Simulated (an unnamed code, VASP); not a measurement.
# One calculation of S, two programs

```
CELL_PARAMETERS angstrom
0.00000 1.99435 2.09407
1.99435 0.00000 2.09407
1.99435 1.99435 0.00000
ATOMIC_POSITIONS crystal
S 0.00000 0.00000 0.00000
```

Change from the starting cell: strain +0.000 along x and y, +0.050 along z, atoms carried along.

Alike in both runs: task single point; functional PBEsol; k mesh 20 × 20 × 20; occupations gaussian, width 0.15 eV; no spin polarisation.

|  | VASP | unnamed code |
| --- | --- | --- |
| version | VASP 6.6.1 | unnamed code |
| potentials or method | VASP PAW PBE potentials, release 64 (S) | scalar-relativistic, plane waves, PAW |
| plane-wave cutoff (eV) | 520 | 420 |
| valence electrons in the cell | 6 | 6 |

```tsv
	VASP	unnamed code	unnamed code less VASP
gap on the k mesh at the Fermi level (eV)	none	none	-
pressure (GPa)	-8.4	-8.4	-0.02
traceless stress, the component that is largest in VASP (GPa)	2.58	2.58	+0.006
```

VASP's potentials were made for PBE, not for PBEsol. A gap of «none» marks a metal or a gap that the smearing closes. With one functional, cell and mesh, what is left measures potentials, basis and numerics.
